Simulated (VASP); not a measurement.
The system is Mg.

```
Mg
1.0
     3.20930    0.00000    0.00000
    -1.60465    2.77934    0.00000
     0.00000    0.00000    5.21030
Mg
2
Direct
  0.33333 0.66667 0.25000
  0.66667 0.33333 0.75000
```

| Property | Result |
| --- | --- |
| Program | VASP 6.6.1 |
| Task | relaxation of cell and atoms |
| Functional | LDA |
| Potentials or basis | VASP PAW LDA potentials, release 64 (Mg_sv) |
| Cutoff | 840 eV |
| k mesh | 15 × 15 × 8 |
| Occupations | gaussian, width 0.1 eV |
| Spin | no spin polarisation |

At the start: pressure -2.8 GPa; volume 23.24 Å³/atom.

Problem. How do energy, volume and symmetry change on relaxing?

Solution. Over 9 steps the energy falls by 16.1 meV/atom and the volume is 21.54 Å³/atom (-7.3 %); space group P6_3/mmc (No. 194, to 0.1 Å) before and after.

Step by step:
```
step  energy change (eV)  largest force (eV/Å)  pressure (GPa)  volume (Å³)
   1              0.0000                0.0000           -2.81        46.47
   2             -0.0302                0.0000           -0.67        43.79
   3             -0.0319                0.0000            0.03        43.04
   4             -0.0319                0.0000           -0.04        43.11
   5             -0.0320                0.0000           -0.01        43.12
   6             -0.0321                0.0000            0.01        43.13
   7             -0.0321                0.0000           -0.06        43.13
   8             -0.0321                0.0000           -0.05        43.13
   9             -0.0321                0.0000            0.00        43.08
```

Final structure:
```xyz
2
Lattice="3.1428 0.0000 0.0000 -1.5714 2.7217 0.0000 0.0000 0.0000 5.0360" Properties=species:S:1:pos:R:3 pbc="T T T"
Mg    0.0000    1.8145    1.2590
Mg    1.5714    0.9072    3.7770
```

Cost: the LDA cell relaxation behind this (2 atoms in its input) needed 7.7 min on one MPI rank of Intel Xeon 6975P-C (Granite Rapids). The command was `mpirun -np 1 vasp_std > vasp.out`. The host was shared, so the time is rough.
